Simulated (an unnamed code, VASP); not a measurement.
# SiS3: VASP beside the unnamed code

```
CELL_PARAMETERS angstrom
0.00000 3.14063 3.14063
3.14063 0.00000 3.14063
3.14063 3.14063 0.00000
ATOMIC_POSITIONS crystal
Si 0.00000 0.00000 0.00000
S 0.50000 0.50000 0.50000
S 0.25000 0.25000 0.25000
S 0.75000 0.75000 0.75000
```

Alike in both runs: functional PBE; k mesh 12 × 12 × 12; occupations gaussian, width 0.1 eV; no spin polarisation.

The unnamed code relaxed the structure, and its values are those at the end. VASP's run is a single point on that final structure, the one shown.

|  | VASP | unnamed code |
| --- | --- | --- |
| version | VASP 6.6.1 | unnamed code |
| potentials or method | VASP PAW PBE potentials, release 64 (Si, S), cutoff 500 eV | scalar-relativistic, plane waves, PAW |
| valence electrons in the cell | 22 | 22 |

The unnamed code gave:

```
gap on the k mesh at the Fermi level (eV) : none
pressure (GPa)                            : 0.0
```

Question: What did VASP give for the same quantities?

Answer: gap on the k mesh at the Fermi level (eV): none; pressure (GPa): -0.1.

A gap of «none» marks a metal or a gap that the smearing closes.
